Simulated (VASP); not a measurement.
# Ga (I4/mmm) in VASP: further runs, part 2 of 2

VASP 6.6.1. The steps go on from the part before.

**3. Single point, HSE06, non-collinear spin, zero start, spin-orbit coupling**

The input, POSCAR:

```
Ga
1.0
   -1.3843987196      1.3843987196      2.3112238365
    1.3843987196     -1.3843987196      2.3112238365
    1.3843987196      1.3843987196     -2.3112238365
Ga
1
Direct
    0.0000000000      0.0000000000      0.0000000000
```

The input, INCAR.step1:

```
SYSTEM = Ga
ALGO = Normal ; EDIFF = 1E-5
ENCUT = 520 ; GGA = PE
GGA_COMPAT = .FALSE. ; ISIF = 2
ISMEAR = -1 ; KPAR = 2
LASPH = .TRUE. ; LORBIT = 11
LORBMOM = .TRUE. ; LREAL = .FALSE.
LSORBIT = .TRUE. ; LWAVE = .TRUE.
MAGMOM = 0 0 0 ; NBANDS = 24
NELM = 150 ; PREC = Accurate
SIGMA = 0.05
```

The input, INCAR.step2:

```
SYSTEM = Ga
ALGO = Normal ; EDIFF = 1E-6
ENCUT = 520 ; GGA = PE
GGA_COMPAT = .FALSE. ; HFSCREEN = 0.2079
ISIF = 2 ; ISMEAR = -1
ISTART = 1 ; KPAR = 2
LASPH = .TRUE. ; LCHARG = .TRUE.
LHFCALC = .TRUE. ; LORBIT = 11
LORBMOM = .TRUE. ; LREAL = .FALSE.
LSORBIT = .TRUE. ; LVHAR = .TRUE.
LWAVE = .FALSE. ; MAGMOM = 0 0 0
NBANDS = 24 ; NELM = 150
PREC = Accurate ; PRECFOCK = Normal
SIGMA = 0.05
```

The input, KPOINTS:

```
k-points
0
G
  6 6 6
  0 0 0
```

Potentials or basis: VASP PAW PBE potentials, release 64 (Ga_d).

Launch:

```console
cat potpaw_PBE.64/Ga_d/POTCAR > POTCAR
cp INCAR.step1 INCAR
mpirun -np 2 vasp_ncl > vasp.out
cp INCAR.step2 INCAR
mpirun -np 2 vasp_ncl > vasp.out
```

OUTCAR:

```text
SYSTEM = Ga
   EDIFF = 1E-6
   ENCUT = 520
   GGA = PE
   HFSCREEN = 0.2079
   ISIF = 2
   ISMEAR = -1
   ISTART = 1
   LASPH = .TRUE.
   LHFCALC = .TRUE.
   LORBIT = 11
   LREAL = .FALSE.
   LSORBIT = .TRUE.
   NELM = 150
   PREC = Accurate
   PRECFOCK = Normal

 ion  position               nearest neighbor table
   1  0.000  0.000  0.000-

  LATTYP: Found a body centered tetragonal cell.
 ALAT       =     2.7687974392
 C/A-ratio  =     1.6694784557

  Lattice vectors:

 A1 = (  -1.3843987196,   1.3843987196,   2.3112238365)
 A2 = (   1.3843987196,  -1.3843987196,   2.3112238365)
 A3 = (   1.3843987196,   1.3843987196,  -2.3112238365)

Analysis of symmetry for initial positions (statically):
=====================================================================
 Subroutine PRICEL returns:
 Original cell was already a primitive cell.

 Routine SETGRP: Setting up the symmetry group for a
 body centered tetragonal supercell.

 Subroutine GETGRP returns: Found 16 space group operations
 (whereof 16 operations were pure point group operations)
 out of a pool of 16 trial point group operations.

The static configuration has the point symmetry D_4h.

Analysis of symmetry for dynamics (positions and initial velocities):
=====================================================================
 Subroutine PRICEL returns:
 Original cell was already a primitive cell.

 Routine SETGRP: Setting up the symmetry group for a
 body centered tetragonal supercell.

 Subroutine GETGRP returns: Found 16 space group operations
 (whereof 16 operations were pure point group operations)
 out of a pool of 16 trial point group operations.
[... 829 lines left out ...]
  --------------------------------------------------------------------------------------
  -------------------------------------------------------------------------------------
  Total        0.8476185      0.8476185     -0.6374966      0.0000000     -0.0000000      0.0000000
  in kB       76.6454934     76.6454934    -57.6453263      0.0000000     -0.0000000      0.0000000
  external PRESSURE =      31.8818869 kB  Pullay stress =       0.0000000 kB

 VOLUME and BASIS-vectors are now :
 -----------------------------------------------------------------------------
  energy-cutoff  :      520.00
  volume of cell :       17.72
      direct lattice vectors                 reciprocal lattice vectors
    -1.384398720  1.384398720  2.311223836     0.000000000  0.361167627  0.216335602
     1.384398720 -1.384398720  2.311223836     0.361167627  0.000000000  0.216335602
     1.384398720  1.384398720 -2.311223836     0.361167627  0.361167627  0.000000000

 POSITION                                       TOTAL-FORCE (eV/Angst)
 -----------------------------------------------------------------------------------
      0.00000      0.00000      0.00000         0.000000      0.000000      0.000000
 -----------------------------------------------------------------------------------
    total drift:                               -0.000004     -0.000001      0.000006

  FREE ENERGIE OF THE ION-ELECTRON SYSTEM (eV)
  ---------------------------------------------------
  free  energy   TOTEN  =        -3.2958211007 eV

  energy  without entropy=       -3.2917047356  energy(sigma->0) =       -3.29376292

 orbital moment (x)

 # of ion     p       d       tot
 ----------------------------------------
  1         0.000  -0.000  -0.000
 ----------------------------------------
            0.000  -0.000  -0.000

 orbital moment (y)

 # of ion     p       d       tot
 ----------------------------------------
  1        -0.000  -0.000  -0.000
 ----------------------------------------
           -0.000  -0.000  -0.000

 orbital moment (z)

 # of ion     p       d       tot
 ----------------------------------------
  1        -0.000   0.000   0.000
 ----------------------------------------
           -0.000   0.000   0.000

 Spin-Orbit-Coupling matrix elements

 Ion:    1  E_soc:     -0.0095447
 l=   1
     0.0000000    -0.0008205    -0.0009013
    -0.0008205     0.0000000    -0.0008205
    -0.0009013    -0.0008205     0.0000000
 l=   2
     0.0000000    -0.0001498     0.0000000    -0.0001498    -0.0005943
    -0.0001498     0.0000000    -0.0004476    -0.0001483    -0.0001463
     0.0000000    -0.0004476     0.0000000    -0.0004476     0.0000000
    -0.0001498    -0.0001483    -0.0004476     0.0000000    -0.0001463
    -0.0005943    -0.0001463     0.0000000    -0.0001463     0.0000000
 l=   3
     0.0000000     0.0000000     0.0000000     0.0000000     0.0000000     0.0000000     0.0000000
     0.0000000     0.0000000     0.0000000     0.0000000     0.0000000     0.0000000     0.0000000
     0.0000000     0.0000000     0.0000000     0.0000000     0.0000000     0.0000000     0.0000000
     0.0000000     0.0000000     0.0000000     0.0000000     0.0000000     0.0000000     0.0000000
     0.0000000     0.0000000     0.0000000     0.0000000     0.0000000     0.0000000     0.0000000
     0.0000000     0.0000000     0.0000000     0.0000000     0.0000000     0.0000000     0.0000000
     0.0000000     0.0000000     0.0000000     0.0000000     0.0000000     0.0000000     0.0000000

 total charge

# of ion       s       p       d       tot
------------------------------------------
    1        1.002   0.574   9.978  11.554

 magnetization (x)

# of ion       s       p       d       tot
------------------------------------------
    1       -0.000  -0.000   0.000  -0.000

 magnetization (y)

# of ion       s       p       d       tot
------------------------------------------
    1        0.000   0.000   0.000   0.000

 magnetization (z)

# of ion       s       p       d       tot
------------------------------------------
    1       -0.000  -0.000   0.000  -0.000
```

OUTCAR.step1:

```text
SYSTEM = Ga
   EDIFF = 1E-5
   ENCUT = 520
   GGA = PE
   ISIF = 2
   ISMEAR = -1
   LASPH = .TRUE.
   LORBIT = 11
   LREAL = .FALSE.
   LSORBIT = .TRUE.
   NELM = 150
   PREC = Accurate

[... 933 lines left out ...]

 total charge

# of ion       s       p       d       tot
------------------------------------------
    1        1.023   0.577   9.967  11.566

 magnetization (x)

# of ion       s       p       d       tot
------------------------------------------
    1        0.000  -0.000   0.000   0.000

 magnetization (y)

# of ion       s       p       d       tot
------------------------------------------
    1        0.000   0.000  -0.000  -0.000

 magnetization (z)

# of ion       s       p       d       tot
------------------------------------------
    1        0.000  -0.000   0.000  -0.000
```

Run time: 51 min. Hardware: 2 MPI ranks of Intel Xeon Platinum 8488C (Sapphire Rapids), shared host; peak memory 0.3 GiB.

Results:

| Property | Result |
| --- | --- |
| Free energy | -3.2958 eV |
| Pressure | 3.2 GPa |
| Net moment | 0.00 μB per cell |
| Valence electrons inside the program's atomic spheres | Ga 11.55 |

Moments on the atoms (μB; x, y, z):
```
Ga  0.00 0.00 0.00
```

Caveat: the k points lie up to 0.44 Å⁻¹ apart; the PAW data sets were made with another functional, which shifts forces and pressure a little.

**4. Single point, PBE0**

This run uses another cell than the first one, of 18.78 Å³/atom.

The input, POSCAR:

```
Ga
1.0
   -1.4115506858      1.4115506858      2.3565534592
    1.4115506858     -1.4115506858      2.3565534592
    1.4115506858      1.4115506858     -2.3565534592
Ga
1
Direct
    0.0000000000      0.0000000000      0.0000000000
```

The input, INCAR.step1:

```
PREC = Accurate ; ENCUT = 520
EDIFF = 1E-5 ; ISMEAR = -1
SIGMA = 0.05 ; LREAL = F
LASPH = T ; NELM = 60
ALGO = Normal ; ISIF = 2
LWAVE = T ; GGA = PE
NBANDS = 12
```

The input, INCAR.step2:

```
PREC = Accurate ; ENCUT = 520
EDIFF = 1E-6 ; ISMEAR = -1
SIGMA = 0.05 ; LREAL = F
LASPH = T ; NELM = 60
ALGO = Normal ; ISIF = 2
LWAVE = F ; LCHARG = T
GGA = PE ; LHFCALC = T
AEXX = 0.25 ; PRECFOCK = Normal
LELF = T ; LVHAR = T
ISTART = 1 ; NBANDS = 12
```

The input, KPOINTS:

```
Automatic mesh
0
Gamma
  6 6 6
```

Launch:

```console
cat potpaw_PBE.64/Ga_d/POTCAR > POTCAR
cp INCAR.step1 INCAR
mpirun -np 1 vasp_std > vasp.out
cp INCAR.step2 INCAR
mpirun -np 1 vasp_std > vasp.out
```

Wall time 21 min (1 thread of AMD EPYC 7R13 (Zen 3), shared host); peak memory 0.12 GiB.

Results (log left out):

- Free energy: -3.6054 eV
- Pressure: -0.8 GPa
- Band gap on the k mesh: zero (an odd number of electrons rules out a gap without spin polarisation)

Stress tensor (GPa, compression positive):
```
 3.03  0.00  0.00
 0.00  3.03  0.00
 0.00  0.00 -8.58
```

Levels at points of the mesh, in eV from the Fermi level:
| k point | band 4 | band 5 | band 6 | band 7 | band 8 | band 9 |
| --- | --- | --- | --- | --- | --- | --- |
| (0.00, 0.00, 0.00) | -18.44 | -18.30 | -13.25 | 13.34 | 13.62 | 13.62 |
| (0.50, 0.00, 0.00) | -18.30 | -18.25 | -6.16 | -5.21 | 8.55 | 12.34 |
| (0.50, 0.50, 0.00) | -18.29 | -18.17 | -2.74 | -1.71 | 4.26 | 5.68 |
| (0.50, 0.50, 0.50) | -18.27 | -18.25 | -5.70 | -4.87 | 7.76 | 7.76 |

Caveat: the k points lie up to 0.43 Å⁻¹ apart, too coarse for converged energies and pressures of a metal; the PAW data sets were made with another functional, which shifts forces and pressure a little.

**5. Overview**

| level | spin | cell | k mesh | screening parameter | gap on the mesh (eV) | pressure (GPa) |
| --- | --- | --- | --- | --- | --- | --- |
| PBEsol-based global hybrid with 25 % exact exchange | off | a = 3.029 Å, angles 125.6, 125.6, 80.5°, 1 atom | 7 × 7 × 7 | - | none | -0.2 |
| HSE06 | non-collinear, zero start, SOC | a = 3.029 Å, angles 125.6, 125.6, 80.5°, 1 atom | 6 × 6 × 6 | 0.2079 1/Å | - | 3.2 |
| PBE0 | off | a = 3.088 Å, angles 125.6, 125.6, 80.5°, 1 atom | 6 × 6 × 6 | - | none | -0.8 |

Alike in all rows: task single point; potentials or basis VASP PAW PBE potentials, release 64 (Ga_d); cutoff (eV) 520; smearing fermi-dirac 0.05 eV.

Caveats: all runs use coarse meshes; the PAW data sets were made with another functional, which shifts forces and pressure a little.

Total energies depend on the potentials used, so only differences within one code and one set of settings carry meaning.
